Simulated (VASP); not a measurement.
# C in VASP: relaxation of the atoms with LDA

Aim: the relaxation of the atoms of C with LDA.

All numbers are computed with VASP 6.6.1; they aren't measurements. Logs are shortened: lines on timing, memory, paths and dates and some standing lists are left out, and cuts for length are marked.

**1. The cell of the first run**

The cell holds a slab with vacuum, 10 atoms: a = 2.444 Å, b = 6.732 Å, c = 18.941 Å, α = 90.00°, β = 90.00°, γ = 90.00°.

**2. Relaxation of the atoms, LDA**

INCAR reads:

```
SYSTEM = C
ALGO = Normal
DIPOL = 0.5 0.5 0.500
EDIFF = 1E-7
EDIFFG = -0.03
ENCUT = 520
GGA_COMPAT = .False.
IBRION = 2
IDIPOL = 3
ISIF = 2
ISMEAR = 0
LASPH = .True.
LCHARG = .False.
LDIPOL = .True.
LREAL = .False.
LWAVE = .False.
NELM = 120
NELMDL = -8
NELMIN = 4
NSW = 70
PREC = Accurate
SIGMA = 0.1
```

KPOINTS reads:

```
k-points
0
Gamma
  12 5 1
  0 0 0
```

POSCAR reads:

```
C
1.0
    2.4443116936      0.0000000000      0.0000000000
    0.0000000000      6.7320042669      0.0000000000
    0.0000000000      0.0000000000     18.9407213265
C
10
Selective dynamics
Direct
    0.6245233865      0.2500214336      0.3695740980  F F F
    0.1244916463      0.2500214336      0.4068450049  F F F
    0.3743263931      0.7499785664      0.4254693223  F F F
    0.8742946528      0.7499785664      0.4627402291  F F F
    0.1241293996      0.2500214336      0.4813645466  F F F
    0.6240976594      0.2500214336      0.5186354534  T T T
    0.8739324062      0.7499785664      0.5372597709  T T T
    0.3739006659      0.7499785664      0.5745306777  T T T
    0.6237354127      0.2500214336      0.5931549951  T T T
    0.1237036725      0.2500214336      0.6304259020  T T T
```

Potentials or basis: VASP PAW LDA potentials, release 64 (C).

The run is started by

```
cat potpaw_LDA.64/C/POTCAR > POTCAR
mpirun -np 1 vasp_std > vasp.out
```

OUTCAR:

```text
SYSTEM = C
   EDIFF = 1E-7
   EDIFFG = -0.03
   ENCUT = 520
   IBRION = 2
   ISIF = 2
   ISMEAR = 0
   LASPH = .True.
   LREAL = .False.
   NELM = 120
   NELMDL = -8
   NELMIN = 4
   NSW = 70
   PREC = Accurate

 ion  position               nearest neighbor table
   1  0.625  0.250  0.370-   2 1.41   2 1.41
   2  0.124  0.250  0.407-   1 1.41   5 1.41   1 1.41
   3  0.374  0.750  0.425-   4 1.41   4 1.41
   4  0.874  0.750  0.463-   3 1.41   3 1.41   7 1.41
   5  0.124  0.250  0.481-   6 1.41   6 1.41   2 1.41
   6  0.624  0.250  0.519-   5 1.41   5 1.41   9 1.41
   7  0.874  0.750  0.537-   8 1.41   8 1.41   4 1.41
   8  0.374  0.750  0.575-   7 1.41   7 1.41
   9  0.624  0.250  0.593-  10 1.41   6 1.41  10 1.41
  10  0.124  0.250  0.630-   9 1.41   9 1.41

  LATTYP: Found a simple orthorhombic cell.
 ALAT       =     2.4443116936
 B/A-ratio  =     2.7541513157
 C/A-ratio  =     7.7488977270

  Lattice vectors:

 A1 = (   2.4443116936,   0.0000000000,   0.0000000000)
 A2 = (   0.0000000000,   6.7320042669,   0.0000000000)
 A3 = (   0.0000000000,   0.0000000000,  18.9407213265)

Analysis of symmetry for initial positions (statically):
=====================================================================
 Subroutine PRICEL returns:
 Original cell was already a primitive cell.

 Routine SETGRP: Setting up the symmetry group for a
 simple orthorhombic supercell.

 Subroutine GETGRP returns: Found  2 space group operations
 (whereof  1 operations were pure point group operations)
 out of a pool of  8 trial point group operations.

The static configuration has the point symmetry C_1 .
 The point group associated with its full space group is C_2 .

Analysis of symmetry for dynamics (positions and initial velocities):
=====================================================================
 Subroutine PRICEL returns:
 Original cell was already a primitive cell.

 Routine SETGRP: Setting up the symmetry group for a
 simple orthorhombic supercell.

 Subroutine GETGRP returns: Found  2 space group operations
 (whereof  1 operations were pure point group operations)
 out of a pool of  8 trial point group operations.

The dynamic configuration has the point symmetry C_1 .
 The point group associated with its full space group is C_2 .

Analysis of constrained symmetry for selective dynamics:
=====================================================================
 Subroutine PRICEL returns:
 Original cell was already a primitive cell.

 Routine SETGRP: Setting up the symmetry group for a
 simple orthorhombic supercell.

 Subroutine GETGRP returns: Found  1 space group operations
 (whereof  1 operations were pure point group operations)
 out of a pool of  8 trial point group operations.

The constrained configuration has the point symmetry C_1 .

 Subroutine INISYM returns: Found  1 space group operations
 (whereof  1 operations are pure point group operations),
 and found     1 'primitive' translations

----------------------------------------------------------------------------------------

                                     Primitive cell

  volume of cell :     311.6718

  direct lattice vectors                    reciprocal lattice vectors
     2.444311694  0.000000000  0.000000000     0.409113127  0.000000000  0.000000000
     0.000000000  6.732004267  0.000000000     0.000000000  0.148544172  0.000000000
     0.000000000  0.000000000 18.940721327     0.000000000  0.000000000  0.052796300

  length of vectors
     2.444311694  6.732004267 18.940721327     0.409113127  0.148544172  0.052796300

  position of ions in fractional coordinates (direct lattice)
     0.624523387  0.250021434  0.369574098
     0.124491646  0.250021434  0.406845005
     0.374326393  0.749978566  0.425469322
     0.874294653  0.749978566  0.462740229
     0.124129400  0.250021434  0.481364547
     0.624097659  0.250021434  0.518635453
     0.873932406  0.749978566  0.537259771
     0.373900666  0.749978566  0.574530678
     0.623735413  0.250021434  0.593154995
     0.123703672  0.250021434  0.630425902

  ion indices of the primitive-cell ions
   primitive index   ion index
                 1           1
                 2           2
                 3           3
                 4           4
                 5           5
                 6           6
                 7           7
                 8           8
                 9           9
                10          10

----------------------------------------------------------------------------------------

 KPOINTS: k-points

Automatic generation of k-mesh.
 Grid dimensions read from file:
 generate k-points for:   12    5    1

 Generating k-lattice:

  Cartesian coordinates                     Fractional coordinates (reciprocal lattice)
     0.034092761  0.000000000  0.000000000     0.083333333  0.000000000  0.000000000
     0.000000000  0.029708834  0.000000000     0.000000000  0.200000000  0.000000000
     0.000000000  0.000000000  0.052796300     0.000000000  0.000000000  1.000000000

  Length of vectors
     0.034092761  0.029708834  0.052796300

  Shift w.r.t. Gamma in fractional coordinates (k-lattice)
     0.000000000  0.000000000  0.000000000

 Subroutine IBZKPT returns following result:
 ===========================================

 Found     31 irreducible k-points:

 Following reciprocal coordinates:
            Coordinates               Weight
  0.000000  0.000000  0.000000      1.000000
  0.083333  0.000000  0.000000      2.000000
  0.166667  0.000000  0.000000      2.000000
  0.250000  0.000000  0.000000      2.000000
  0.333333  0.000000  0.000000      2.000000
  0.416667  0.000000  0.000000      2.000000
[... 16 lines left out ...]
  0.166667  0.400000  0.000000      2.000000
  0.166667 -0.400000  0.000000      2.000000
 [... further k-points ...]
   k-points           NKPTS =     31   k-points in BZ     NKDIM =     31   number of bands    NBANDS=     26
   number of dos      NEDOS =    301   number of ions     NIONS =     10
   total plane-waves  NPLWV = 129600
   dimension x,y,z NGX =    18 NGY =   50 NGZ =  144
   dimension x,y,z NGXF=    36 NGYF=  100 NGZF=  288
   ions per type =              10
   NGX,Y,Z   is equivalent  to a cutoff of  12.24, 12.35, 12.64 a.u.
   NGXF,Y,Z  is equivalent  to a cutoff of  24.48, 24.69, 25.28 a.u.
 SYSTEM =  C
   PREC   = accura    normal or accurate (medium, high low for compatibility)
   ISTART =      0    job   : 0-new  1-cont  2-samecut
   ICHARG =      2    charge: 1-file 2-atom 10-const
   ISPIN  =      1    spin polarized calculation?
   LNONCOLLINEAR =      F non collinear calculations
   LSORBIT =      F    spin-orbit coupling
   LASPH  =      T    aspherical Exc in radial PAW
   ENCUT  =  520.0 eV  38.22 Ry    6.18 a.u.   4.54 12.52 35.22*2*pi/ulx,y,z
   NELM   =    120;   NELMIN=  4; NELMDL= -8     # of ELM steps
   EDIFF  = 0.1E-06   stopping-criterion for ELM
   LREAL  =      F    real-space projection
   EDIFFG = -.3E-01   stopping-criterion for IOM
   NSW    =     70    number of steps for IOM
   IBRION =      2    ionic relax: 0-MD 1-quasi-New 2-CG
   NFREE  =      1    steps in history (QN), initial steepest desc. (CG)
   ISIF   =      2    stress and relaxation
   ISYM   =      2    0-nonsym 1-usesym 2-fastsym
   POTIM  = 0.5000    time-step for ionic-motion
   TEBEG  =    0.0;   TEEND  =   0.0 temperature during run
   PSTRESS=    0.0 pullay stress
   NELECT =      40.0000    total number of electrons
   NUPDOWN=      -1.0000    fix difference up-down
   EMIN   =  10.00;   EMAX   =-10.00  energy-range for DOS
   EFERMI =   0.00;   METHOD = LEGACY
   ISMEAR =     0;   SIGMA  =   0.10  broadening in eV -4-tet -1-fermi 0-gaus
   EFERMI_NEDOS =   21; number of points for ismear=-14 and -15
   IALGO  =     38    algorithm
   IMIX   =      4    mixing-type and parameters
     AMIX     =   0.40;   BMIX     =  1.00
     AMIX_MAG =   1.60;   BMIX_MAG =  1.00
  volume/ion in A,a.u.               =      31.17       210.33
  Fermi-wavevector in a.u.,A,eV,Ry     =   0.825776  1.560491  9.277898  0.681906
  Thomas-Fermi vector in A             =   1.937693
   LORBIT       =      0    0 simple, 1 ext, 2 COOP (PROOUT), +10 PAW based schemes
   GGA     = CA    functional components
   LHFCALC =     F    Hartree Fock is set to
   AEXX    =    0.0000 exact exchange contribution
   IVDW    =     0    specifies the selected vdW correction
   LEPSILON=     F    determine dielectric tensor
   LRPA    =     F    only Hartree local field effects (RPA)
 conjugate gradient relaxation of ions
 non-spin polarized calculation
 Gauss-broadening in eV      SIGMA  =   0.10
  energy-cutoff  :      520.00
  volume of cell :      311.67
 maximum number of plane-waves:      8469
   NGX =  9   NGY = 25   NGZ = 71

--------------------------------------- Ionic step        1  -------------------------------------------

 number of electron      39.9999994 magnetization

 Free energy of the ion-electron system (eV)
  ---------------------------------------------------
  ext. energy  EPLUGINS =         0.00000000
  ---------------------------------------------------
  free energy    TOTEN  =       -87.42865379 eV

  energy without entropy =      -87.39039161  energy(sigma->0) =      -87.40952270

------------------------ aborting loop because EDIFF is reached ----------------------------------------

 vacuum level on the upper side and lower side of the slab       (xc-potential included)        -0.049        -0.049

  FORCE on cell =-STRESS in cart. coord.  units (eV):
  Direction    XX          YY          ZZ          XY          YZ          ZX
  --------------------------------------------------------------------------------------
  -------------------------------------------------------------------------------------
  Total       -4.1117139     -0.7098453      1.7179211     -0.0000001      0.0000000      0.0370174
  in kB      -21.1366421     -3.6490250      8.8311305     -0.0000007      0.0000000      0.1902914
  external PRESSURE =      -5.3181788 kB  Pullay stress =       0.0000000 kB
[... 69 lines left out ...]
  FREE ENERGIE OF THE ION-ELECTRON SYSTEM (eV)
  ---------------------------------------------------
  free  energy   TOTEN  =       -87.2060834367 eV

  energy  without entropy=      -87.1666630422  energy(sigma->0) =      -87.18637324

 dipolmoment           0.000000      0.000000      0.084619 electrons x Angstroem

--------------------------------------- Ionic step        3  -------------------------------------------

 number of electron      39.9999993 magnetization

------------------------ aborting loop because EDIFF is reached ----------------------------------------
[... 33 lines left out ...]
  FREE ENERGIE OF THE ION-ELECTRON SYSTEM (eV)
  ---------------------------------------------------
  free  energy   TOTEN  =       -87.8688107145 eV

  energy  without entropy=      -87.8259180994  energy(sigma->0) =      -87.84736441

[... ionic steps 4 to 11 ...]

--------------------------------------- Ionic step       12  -------------------------------------------

 number of electron      39.9999994 magnetization

------------------------ aborting loop because EDIFF is reached ----------------------------------------
[... 83 lines left out ...]
--------------------------------------- Ionic step       14  -------------------------------------------

 number of electron      39.9999994 magnetization

 dipolmoment           0.000000      0.000000     -0.050876 electrons x Angstroem

 Free energy of the ion-electron system (eV)
  ---------------------------------------------------
  ext. energy  EPLUGINS =         0.00000000
  ---------------------------------------------------
  free energy    TOTEN  =       -87.91184324 eV

  energy without entropy =      -87.86537901  energy(sigma->0) =      -87.88861113

 E-fermi :  -3.6293     XC(G=0):  -3.9630

 val. band max:       -3.6494268094   @ k =   0.4167   0.2000   0.0000
 cond. band min:      -3.5668921094   @ k =   0.2500  -0.4000   0.0000
 fundamental gap:      0.0825347000
 Fermi energy:        -3.6292550604

 k-point     1 :       0.0000    0.0000    0.0000
  band No.  band energies     occupation
      1     -22.3257      2.00000
      2     -21.2771      2.00000
      3     -20.6101      2.00000
      4     -18.5763      2.00000
      5     -18.1548      2.00000
      6     -13.8791      2.00000
[... 685 lines left out ...]
     25       2.8961      0.00000
     26       3.4954      0.00000

 [... further k-points ...]

------------------------ aborting loop because EDIFF is reached ----------------------------------------

 vacuum level on the upper side and lower side of the slab       (xc-potential included)        -0.280         0.264

  FORCE on cell =-STRESS in cart. coord.  units (eV):
  Direction    XX          YY          ZZ          XY          YZ          ZX
  --------------------------------------------------------------------------------------
  -------------------------------------------------------------------------------------
  Total        0.5876725     -0.7077108     -1.7982519     -0.0000691      0.0000330     -0.0485640
  in kB        3.0209845     -3.6380524     -9.2440785     -0.0003552      0.0001698     -0.2496477
  external PRESSURE =      -3.2870488 kB  Pullay stress =       0.0000000 kB
[... 25 lines left out ...]
  FREE ENERGIE OF THE ION-ELECTRON SYSTEM (eV)
  ---------------------------------------------------
  free  energy   TOTEN  =       -87.9118432448 eV

  energy  without entropy=      -87.8653790053  energy(sigma->0) =      -87.88861113

 reached required accuracy - stopping structural energy minimisation

 vacuum level on the upper side and lower side of the slab         2.763         3.323
```

Run time: 25 min. Hardware: 1 thread of AMD EPYC 9R45 (Zen 5), shared host; peak memory 0.35 GiB.

What came out:

```yaml
Free_energy: -87.9118 eV
Energy_gained_by_relaxing: 48.3 meV/atom
Ionic_steps: 14
Band_gap_on_the_k_mesh: zero (bands 20 and 21 overlap by 0.22 eV)
```

Step by step:
```tsv
step	energy change (eV)	largest force on free atoms (eV/Å)	pressure (GPa)
1	0.0000	5.1256	-0.53
2	0.2226	3.4385	1.82
3	-0.4402	1.0911	-0.02
4	-0.4403	1.0504	-0.04
5	-0.4462	1.5437	-0.06
6	-0.4667	0.5268	-0.07
7	-0.4763	0.4849	-0.19
8	-0.4765	0.5357	-0.21
9	-0.4815	0.2300	-0.28
10	-0.4830	0.0691	-0.34
11	-0.4830	0.0745	-0.34
12	-0.4831	0.0452	-0.34
13	-0.4831	0.0542	-0.34
14	-0.4832	0.0187	-0.33
```

Final structure:
```yaml
crystal:
  lattice:
    - [2.44431, 0.00000, 0.00000]
    - [0.00000, 6.73200, 0.00000]
    - [0.00000, 0.00000, 18.94072]
  atoms:
    - { symbol: C, position: [0.62452, 0.25002, 0.36957] }
    - { symbol: C, position: [0.12449, 0.25002, 0.40685] }
    - { symbol: C, position: [0.37433, 0.74998, 0.42547] }
    - { symbol: C, position: [0.87429, 0.74998, 0.46274] }
    - { symbol: C, position: [0.12413, 0.25002, 0.48136] }
    - { symbol: C, position: [0.62411, 0.25002, 0.51774] }
    - { symbol: C, position: [0.87410, 0.74998, 0.54544] }
    - { symbol: C, position: [0.37266, 0.74998, 0.57488] }
    - { symbol: C, position: [0.62416, 0.25002, 0.59561] }
    - { symbol: C, position: [0.12430, 0.25002, 0.62780] }
```

The gap in the log of VASP goes by the Fermi energy; the results here count the filled bands.